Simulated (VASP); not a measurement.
# Ti (I4/mmm) in VASP: further runs

The runs below take Ti through single point, with r2SCAN.

Everything below comes from runs of VASP 6.6.1. Logs are shortened: lines on timing, memory, paths and dates and some standing lists are left out, and cuts for length are marked.

**1. The cell of the first run**

The structure is tetragonal, space group I4/mmm (No. 139). The conventional cell has a = 2.906 Å, b = 2.906 Å, c = 4.008 Å, α = 90.00°, β = 90.00°, γ = 90.00°. Ti (site symmetry 4/mmm) has 12 Ti at 2.87 to 2.91 Å within 3.8 Å.

**2. Single point, r2SCAN (strain +0.000 along x and y, -0.025 along z)**

The input, POSCAR:

```
Ti
1.0
    0.0000000000      2.0551516167      2.0037728263
    2.0551516167      0.0000000000      2.0037728263
    2.0551516167      2.0551516167      0.0000000000
Ti
1
Direct
    0.0000000000      0.0000000000      0.0000000000
```

The input, INCAR.step1:

```
SYSTEM = Ti
PREC     = Accurate       ! precision mode
ENCUT    = 520            ! plane-wave cutoff, eV
ISMEAR   = 0              ! smearing method
SIGMA    = 0.15           ! smearing width, eV
LREAL    = .False.        ! projectors in reciprocal space
LASPH    = .True.         ! aspherical terms in the spheres
NELM     = 100            ! most SCF steps
NBANDS   = 12             ! bands
GGA      = PE             ! functional
ALGO     = Normal         ! electronic algorithm
EDIFF    = 1E-4           ! SCF threshold, eV
LWAVE    = .True.         ! write WAVECAR
LCHARG   = .False.        ! write CHGCAR
```

The input, INCAR.step2:

```
SYSTEM = Ti
PREC     = Accurate       ! precision mode
ENCUT    = 520            ! plane-wave cutoff, eV
EDIFF    = 1E-6           ! SCF threshold, eV
ISMEAR   = 0              ! smearing method
SIGMA    = 0.15           ! smearing width, eV
LREAL    = .False.        ! projectors in reciprocal space
LASPH    = .True.         ! aspherical terms in the spheres
NELM     = 100            ! most SCF steps
ALGO     = Normal         ! electronic algorithm
ISIF     = 2              ! what is computed and relaxed
LWAVE    = .False.        ! write WAVECAR
LCHARG   = .True.         ! write CHGCAR
METAGGA  = R2SCAN         ! meta-GGA
LMIXTAU  = .True.       
LELF     = .True.         ! ELF
LVHAR    = .True.       
NBANDS   = 12             ! bands
ISTART   = 1
```

The input, KPOINTS:

```
regular mesh
0
Gamma
  26 26 26
  0 0 0
```

Potentials or basis: VASP PAW PBE potentials, release 64 (Ti_sv).

Launch:

```sh
$ cat potpaw_PBE.64/Ti_sv/POTCAR > POTCAR
$ cp INCAR.step1 INCAR
$ mpirun -np 1 vasp_std > vasp.out
$ cp INCAR.step2 INCAR
$ mpirun -np 1 vasp_std > vasp.out
```

OUTCAR:

```text
SYSTEM = Ti
   PREC = Accurate
   ENCUT = 520
   EDIFF = 1E-6
   ISMEAR = 0
   LREAL = .False.
   LASPH = .True.
   NELM = 100
   ISIF = 2
   METAGGA = R2SCAN
   ISTART = 1

 ion  position               nearest neighbor table
   1  0.000  0.000  0.000-

  LATTYP: Found a body centered tetragonal cell.
 ALAT       =     2.9064232891
 C/A-ratio  =     1.3788582233

  Lattice vectors:

 A1 = (   0.0000000000,  -2.0551516167,  -2.0037728263)
 A2 = (   0.0000000000,   2.0551516167,  -2.0037728263)
 A3 = (   2.0551516167,   0.0000000000,   2.0037728263)

Analysis of symmetry for initial positions (statically):
=====================================================================
 Subroutine PRICEL returns:
 Original cell was already a primitive cell.

 Routine SETGRP: Setting up the symmetry group for a
 body centered tetragonal supercell.

 Subroutine GETGRP returns: Found 16 space group operations
 (whereof 16 operations were pure point group operations)
 out of a pool of 16 trial point group operations.

The static configuration has the point symmetry D_4h.

Analysis of symmetry for dynamics (positions and initial velocities):
=====================================================================
 Subroutine PRICEL returns:
 Original cell was already a primitive cell.

 Routine SETGRP: Setting up the symmetry group for a
 body centered tetragonal supercell.

 Subroutine GETGRP returns: Found 16 space group operations
 (whereof 16 operations were pure point group operations)
 out of a pool of 16 trial point group operations.

The dynamic configuration has the point symmetry D_4h.

 Subroutine INISYM returns: Found 16 space group operations
 (whereof 16 operations are pure point group operations),
 and found     1 'primitive' translations

----------------------------------------------------------------------------------------

                                     Primitive cell

  volume of cell :      16.9265

  direct lattice vectors                    reciprocal lattice vectors
     0.000000000  2.055151617  2.003772826    -0.243291053  0.243291053  0.249529285
     2.055151617  0.000000000  2.003772826     0.243291053 -0.243291053  0.249529285
     2.055151617  2.055151617  0.000000000     0.243291053  0.243291053 -0.249529285

  length of vectors
     2.870322927  2.870322927  2.906423289     0.425024630  0.425024630  0.425024630

  position of ions in fractional coordinates (direct lattice)
     0.000000000  0.000000000  0.000000000

  ion indices of the primitive-cell ions
   primitive index   ion index
                 1           1

----------------------------------------------------------------------------------------

 KPOINTS: regular mesh

Automatic generation of k-mesh.
 Grid dimensions read from file:
 generate k-points for:   26   26   26

 Generating k-lattice:

  Cartesian coordinates                     Fractional coordinates (reciprocal lattice)
    -0.009357348  0.009357348  0.009597280     0.038461538 -0.000000000  0.000000000
     0.009357348 -0.009357348  0.009597280    -0.000000000  0.038461538  0.000000000
     0.009357348  0.009357348 -0.009597280     0.000000000  0.000000000  0.038461538

  Length of vectors
     0.016347101  0.016347101  0.016347101

  Shift w.r.t. Gamma in fractional coordinates (k-lattice)
     0.000000000  0.000000000  0.000000000

 Subroutine IBZKPT returns following result:
 ===========================================

 Found   1330 irreducible k-points:

 Following reciprocal coordinates:
            Coordinates               Weight
  0.000000  0.000000  0.000000      1.000000
  0.038462  0.000000  0.000000      8.000000
  0.076923  0.000000  0.000000      8.000000
  0.115385 -0.000000  0.000000      8.000000
  0.153846 -0.000000  0.000000      8.000000
  0.192308  0.000000  0.000000      8.000000
[... 16 lines left out ...]
  0.346154  0.038462  0.000000      8.000000
  0.384615  0.038462  0.000000      8.000000
 [... further k-points ...]
   k-points           NKPTS =   1330   k-points in BZ     NKDIM =   1330   number of bands    NBANDS=     12
   number of dos      NEDOS =    301   number of ions     NIONS =      1
   total plane-waves  NPLWV =  13824
   dimension x,y,z NGX =    24 NGY =   24 NGZ =   24
   dimension x,y,z NGXF=    48 NGYF=   48 NGZF=   48
   ions per type =               1
   NGX,Y,Z   is equivalent  to a cutoff of  13.90, 13.90, 13.73 a.u.
   NGXF,Y,Z  is equivalent  to a cutoff of  27.80, 27.80, 27.46 a.u.
 SYSTEM =  Ti
   PREC   = accura    normal or accurate (medium, high low for compatibility)
   ISTART =      1    job   : 0-new  1-cont  2-samecut
   ICHARG =      0    charge: 1-file 2-atom 10-const
   ISPIN  =      1    spin polarized calculation?
   LNONCOLLINEAR =      F non collinear calculations
   LSORBIT =      F    spin-orbit coupling
   LASPH  =      T    aspherical Exc in radial PAW
   ENCUT  =  520.0 eV  38.22 Ry    6.18 a.u.   5.34  5.34  5.40*2*pi/ulx,y,z
   NELM   =    100;   NELMIN=  2; NELMDL=  0     # of ELM steps
   EDIFF  = 0.1E-05   stopping-criterion for ELM
   LREAL  =      F    real-space projection
   EDIFFG = 0.1E-04   stopping-criterion for IOM
   NSW    =      0    number of steps for IOM
   IBRION =     -1    ionic relax: 0-MD 1-quasi-New 2-CG
   NFREE  =      0    steps in history (QN), initial steepest desc. (CG)
   ISIF   =      2    stress and relaxation
   ISYM   =      2    0-nonsym 1-usesym 2-fastsym
   POTIM  = 0.5000    time-step for ionic-motion
   TEBEG  =    0.0;   TEEND  =   0.0 temperature during run
   PSTRESS=    0.0 pullay stress
   NELECT =      12.0000    total number of electrons
   NUPDOWN=      -1.0000    fix difference up-down
   EMIN   =  10.00;   EMAX   =-10.00  energy-range for DOS
   EFERMI =   0.00;   METHOD = LEGACY
   ISMEAR =     0;   SIGMA  =   0.15  broadening in eV -4-tet -1-fermi 0-gaus
   EFERMI_NEDOS =   21; number of points for ismear=-14 and -15
   IALGO  =     38    algorithm
   IMIX   =      4    mixing-type and parameters
     AMIX     =   0.40;   BMIX     =  1.00
     AMIX_MAG =   1.60;   BMIX_MAG =  1.00
  volume/ion in A,a.u.               =      16.93       114.23
  Fermi-wavevector in a.u.,A,eV,Ry     =   1.459755  2.758536 28.992429  2.130883
  Thomas-Fermi vector in A             =   2.576284
   LORBIT       =      0    0 simple, 1 ext, 2 COOP (PROOUT), +10 PAW based schemes
   METAGGA = R2SCAN    functional components
   LHFCALC =     F    Hartree Fock is set to
   AEXX    =    0.0000 exact exchange contribution
   IVDW    =     0    specifies the selected vdW correction
   LEPSILON=     F    determine dielectric tensor
   LRPA    =     F    only Hartree local field effects (RPA)
 non-spin polarized calculation
 Gauss-broadening in eV      SIGMA  =   0.15
  energy-cutoff  :      520.00
  volume of cell :       16.93
 maximum number of plane-waves:       472
 NGX is ok and might be reduce to    24

 number of electron      12.0000003 magnetization

 Free energy of the ion-electron system (eV)
  ---------------------------------------------------
  ext. energy  EPLUGINS =         0.00000000
  ---------------------------------------------------
  free energy    TOTEN  =       -12.88225321 eV

  energy without entropy =      -12.86492735  energy(sigma->0) =      -12.87359028

 E-fermi :   8.5105     XC(G=0): -12.5444

 val. band max:        8.5095924996   @ k =  -0.1923   0.3462   0.1923
 cond. band min:       8.5109324084   @ k =   0.2692  -0.0000   0.0769
 fundamental gap:      0.0013399088
 Fermi energy:         8.5104862034

 k-point     1 :       0.0000    0.0000    0.0000
  band No.  band energies     occupation
      1     -50.4846      2.00000
      2     -25.2577      2.00000
      3     -25.2576      2.00000
      4     -25.2563      2.00000
      5       1.9842      2.00000
      6       9.4685      0.00000
      7       9.4685      0.00000
      8       9.6662      0.00000
      9      11.2757      0.00000
     10      11.5052      0.00000
     11      24.4442      0.00000
     12      29.2298      0.00000

 k-point     2 :       0.0385    0.0000    0.0000
  band No.  band energies     occupation
      1     -50.4825      2.00000
      2     -25.2687      2.00000
      3     -25.2592      2.00000
      4     -25.2579      2.00000
      5       2.0355      2.00000
      6       9.4507      0.00000
      7       9.4873      0.00000
      8       9.6685      0.00000
      9      11.2640      0.00000
     10      11.4907      0.00000
     11      24.4907      0.00000
     12      28.8795      0.00000

 k-point     3 :       0.0769    0.0000    0.0000
  band No.  band energies     occupation
      1     -50.4765      2.00000
      2     -25.3023      2.00000
      3     -25.2639      2.00000
      4     -25.2615      2.00000
      5       2.1874      2.00000
      6       9.3768      0.00000
      7       9.5403      0.00000
      8       9.6975      0.00000
      9      11.2332      0.00000
     10      11.4511      0.00000
     11      24.6092      0.00000
     12      27.9369      0.00000

 k-point     4 :       0.1154   -0.0000    0.0000
  band No.  band energies     occupation
      1     -50.4669      2.00000
      2     -25.3559      2.00000
      3     -25.2714      2.00000
      4     -25.2673      2.00000
      5       2.4351      2.00000
      6       9.2394      0.00000
      7       9.6158      0.00000
      8       9.7638      0.00000
      9      11.1976      0.00000
     10      11.3989      0.00000
     11      24.7200      0.00000
     12      26.8483      0.00000

 k-point     5 :       0.1538   -0.0000    0.0000
  band No.  band energies     occupation
      1     -50.4541      2.00000
      2     -25.4262      2.00000
      3     -25.2812      2.00000
      4     -25.2748      2.00000
      5       2.7697      2.00000
      6       9.0612      0.00000
      7       9.6930      0.00000
      8       9.8454      0.00000
      9      11.1809      0.00000
     10      11.3550      0.00000
     11      24.5830      0.00000
     12      25.9592      0.00000
[... 228 lines left out ...]
      1     -50.4088      2.00000
      2     -25.6629      2.00000
      3     -25.3245      2.00000
      4     -25.2982      2.00000
      5       4.0182      2.00000
      6       8.5573      0.65895
      7       9.7461      0.00000
      8       9.9138      0.00000
      9      11.3370      0.00000
     10      11.5899      0.00000
     11      22.0760      0.00000
     12      25.2224      0.00000

 k-point    22 :       0.3077    0.0385    0.0000
  band No.  band energies     occupation
      1     -50.3919      2.00000
      2     -25.7514      2.00000
      3     -25.3369      2.00000
      4     -25.3086      2.00000
      5       4.5074      2.00000
      6       8.4516      1.42103
      7       9.6826      0.00000
      8       9.8487      0.00000
      9      11.5250      0.00000
     10      11.7919      0.00000
     11      20.9963      0.00000
     12      24.9183      0.00000

 k-point    23 :       0.3462    0.0385    0.0000
  band No.  band energies     occupation
      1     -50.3761      2.00000
      2     -25.8330      2.00000
      3     -25.3480      2.00000
      4     -25.3188      2.00000
      5       4.9580      2.00000
      6       8.4302      1.55098
      7       9.6012      0.00000
      8       9.7615      0.00000
      9      11.7541      0.00000
     10      12.0110      0.00000
     11      19.9686      0.00000
     12      24.5794      0.00000

 k-point    24 :       0.3846    0.0385    0.0000
  band No.  band energies     occupation
      1     -50.3624      2.00000
      2     -25.9031      2.00000
      3     -25.3571      2.00000
      4     -25.3282      2.00000
      5       5.3243      2.00000
      6       8.5082      1.01731
      7       9.5186      0.00000
      8       9.6763      0.00000
      9      11.9912      0.00000
     10      12.2173      0.00000
     11      19.0327      0.00000
     12      24.2590      0.00000

 [... further k-points ...]

------------------------ aborting loop because EDIFF is reached ----------------------------------------

  FORCE on cell =-STRESS in cart. coord.  units (eV):
  Direction    XX          YY          ZZ          XY          YZ          ZX
  --------------------------------------------------------------------------------------
  -------------------------------------------------------------------------------------
  Total        0.3279492      0.3279492      0.4184973      0.0000000      0.0000000      0.0000000
  in kB       31.0420859     31.0420859     39.6129403      0.0000000      0.0000000      0.0000000
  external PRESSURE =      33.8990373 kB  Pullay stress =       0.0000000 kB

 VOLUME and BASIS-vectors are now :
 -----------------------------------------------------------------------------
  energy-cutoff  :      520.00
  volume of cell :       16.93
      direct lattice vectors                 reciprocal lattice vectors
     0.000000000  2.055151617  2.003772826    -0.243291053  0.243291053  0.249529285
     2.055151617  0.000000000  2.003772826     0.243291053 -0.243291053  0.249529285
     2.055151617  2.055151617  0.000000000     0.243291053  0.243291053 -0.249529285

 POSITION                                       TOTAL-FORCE (eV/Angst)
 -----------------------------------------------------------------------------------
      0.00000      0.00000      0.00000         0.000000      0.000000      0.000000
 -----------------------------------------------------------------------------------
    total drift:                                0.000000     -0.000000     -0.000000

  FREE ENERGIE OF THE ION-ELECTRON SYSTEM (eV)
  ---------------------------------------------------
  free  energy   TOTEN  =       -12.8822532078 eV

  energy  without entropy=      -12.8649273550  energy(sigma->0) =      -12.87359028
```

It took 5.2 min on 1 thread of Intel Xeon 6975P-C (Granite Rapids), shared host; peak memory 0.37 GiB.

Results:

| Item | Value |
| --- | --- |
| Free energy | -12.8823 eV |
| Pressure | 3.4 GPa |
| Band gap on the k mesh | zero (bands 6 and 7 overlap by 1.55 eV) |

Levels at points of the mesh, in eV from the Fermi level:
| k point | band 4 | band 5 | band 6 | band 7 | band 8 | band 9 |
| --- | --- | --- | --- | --- | --- | --- |
| (0.00, 0.00, 0.00) | -33.77 | -6.53 | 0.96 | 0.96 | 1.16 | 2.77 |
| (0.50, 0.00, 0.00) | -33.85 | -2.77 | 0.52 | 0.83 | 1.06 | 3.90 |
| (0.50, 0.50, 0.00) | -34.05 | -2.74 | -1.90 | 3.29 | 4.01 | 4.20 |
| (0.50, 0.00, 0.50) | -34.00 | -2.75 | -1.81 | 2.76 | 4.01 | 4.12 |

Caveat: the cell differs from its parent crystal (strain +0.000 along x and y, -0.025 along z); the cell stands under pressure; the PAW data sets were made with another functional, which shifts forces and pressure a little.

**3. Single point, r2SCAN (strain -0.025 along x and y, +0.025 along z)**

The input, POSCAR:

```
Ti
1.0
    0.0000000000      2.0037728263      2.1065304071
    2.0037728263      0.0000000000      2.1065304071
    2.0037728263      2.0037728263      0.0000000000
Ti
1
Direct
    0.0000000000      0.0000000000      0.0000000000
```

The input, INCAR.step1:

```
ALGO = Normal
EDIFF = 1E-4
ENCUT = 520
GGA = PE
ISMEAR = 0
LASPH = T
LCHARG = F
LREAL = F
LWAVE = T
NBANDS = 12
NELM = 100
PREC = Accurate
SIGMA = 0.15
```

The input, INCAR.step2:

```
ALGO = Normal
EDIFF = 1E-6
ENCUT = 520
ISIF = 2
ISMEAR = 0
ISTART = 1
LASPH = T
LCHARG = T
LELF = T
LMIXTAU = T
LREAL = F
LVHAR = T
LWAVE = F
METAGGA = R2SCAN
NBANDS = 12
NELM = 100
PREC = Accurate
SIGMA = 0.15
```

The input, KPOINTS:

```
k-points
0
Gamma
  26 26 26
```

Potentials or basis: VASP PAW PBE potentials, release 64 (Ti_sv).

Launch:

```sh
$ cat potpaw_PBE.64/Ti_sv/POTCAR > POTCAR
$ cp INCAR.step1 INCAR
$ mpirun -np 1 vasp_std > vasp.out
$ cp INCAR.step2 INCAR
$ mpirun -np 1 vasp_std > vasp.out
```

Wall time 4.8 min (1 thread of Intel Xeon 6975P-C (Granite Rapids), shared host); peak memory 0.36 GiB.

It converged, with:

```yaml
Free_energy: -12.8799 eV
Pressure: 3.4 GPa
Band_gap_on_the_k_mesh: zero (bands 6 and 7 overlap by 1.40 eV)
```

Stress tensor (GPa, compression positive):
```
3.92 0.00 0.00
0.00 3.92 0.00
0.00 0.00 2.32
```

Levels at points of the mesh, in eV from the Fermi level:
```tsv
k point	band 3	band 4	band 5	band 6	band 7	band 8	band 9	band 10
(0.00, 0.00, 0.00)	-33.76	-33.76	-6.52	0.76	1.18	1.18	2.63	3.12
(0.50, 0.00, 0.00)	-33.88	-33.83	-2.76	0.53	0.73	1.18	3.86	4.05
(0.50, 0.50, 0.00)	-33.99	-33.99	-2.74	-1.74	2.28	4.04	4.19	4.19
(0.50, 0.00, 0.50)	-34.08	-34.01	-2.74	-1.87	3.30	3.99	4.04	4.37
```

Caveat: the cell differs from its parent crystal (strain -0.025 along x and y, +0.025 along z); the cell stands under pressure; the PAW data sets were made with another functional, which shifts forces and pressure a little.

**4. Single point, r2SCAN (strain -0.025 along x and y, +0.050 along z)**

The input, POSCAR:

```
Ti
1.0
    0.0000000000      2.0037728263      2.1579091975
    2.0037728263      0.0000000000      2.1579091975
    2.0037728263      2.0037728263      0.0000000000
Ti
1
Direct
    0.0000000000      0.0000000000      0.0000000000
```

The input, INCAR.step1:

```
SYSTEM = Ti
  PREC = Accurate
  ENCUT = 520
  ISMEAR = 0
  SIGMA = 0.15
  LREAL = .False.
  LASPH = .True.
  NELM = 60
  NBANDS = 12
  GGA = PE
  ALGO = Normal
  EDIFF = 1E-4
  LWAVE = .True.
  LCHARG = .False.
```

The input, INCAR.step2:

```
SYSTEM = Ti
  PREC = Accurate
  ENCUT = 520
  EDIFF = 1E-6
  ISMEAR = 0
  SIGMA = 0.15
  LREAL = .False.
  LASPH = .True.
  NELM = 60
  ALGO = Normal
  ISIF = 2
  LWAVE = .False.
  LCHARG = .False.
  METAGGA = R2SCAN
  LMIXTAU = .True.
  NBANDS = 12
  ISTART = 1
```

The input, KPOINTS:

```
Automatic mesh
0
Gamma
  26 26 26
  0 0 0
```

Launch:

```sh
$ cat potpaw_PBE.64/Ti_sv/POTCAR > POTCAR
$ cp INCAR.step1 INCAR
$ mpirun -np 1 vasp_std > vasp.out
$ cp INCAR.step2 INCAR
$ mpirun -np 1 vasp_std > vasp.out
```

Wall time 4.7 min (1 thread of Intel Xeon 6975P-C (Granite Rapids), shared host); peak memory 0.37 GiB.

Results (log left out):

```
Free energy            : -12.8818 eV
Pressure               : 0.5 GPa
Band gap on the k mesh : zero (bands 6 and 7 overlap by 1.39 eV)
```

Stress tensor (GPa, compression positive):
```
 1.25  0.00  0.00
 0.00  1.25  0.00
 0.00  0.00 -1.09
```

Levels at points of the mesh, in eV from the Fermi level:
```tsv
k point	band 4	band 5	band 6	band 7	band 8	band 9
(0.00, 0.00, 0.00)	-33.83	-6.46	0.63	1.25	1.25	2.43
(0.50, 0.00, 0.00)	-33.88	-2.69	0.49	0.64	1.27	3.72
(0.50, 0.50, 0.00)	-34.02	-2.65	-1.63	1.90	3.94	4.07
(0.50, 0.00, 0.50)	-34.05	-2.64	-1.79	3.35	3.84	3.86
```

Caveat: the cell differs from its parent crystal (strain -0.025 along x and y, +0.050 along z); the PAW data sets were made with another functional, which shifts forces and pressure a little.

**5. Summary**

```csv
cell,gap on the mesh (eV),pressure (GPa)
"a = 2.870, b = 2.870, c = 2.906 Å, angles 59.6, 59.6, 60.8°, 1 atom",none,3.4
"a = 2.907, b = 2.907, c = 2.834 Å, angles 60.8, 60.8, 58.3°, 1 atom",none,3.4
"a = 2.945, b = 2.945, c = 2.834 Å, angles 61.2, 61.2, 57.5°, 1 atom",none,0.5
```

Alike in all rows: task single point; level r2SCAN; potentials or basis VASP PAW PBE potentials, release 64 (Ti_sv); no spin polarisation; k mesh 26 × 26 × 26; cutoff (eV) 520; smearing gaussian 0.15 eV.

Caveats: the PAW data sets were made with another functional, which shifts forces and pressure a little; the cell stands under pressure (at least some runs).

Absolute energies hang on the potentials; compare differences alone.
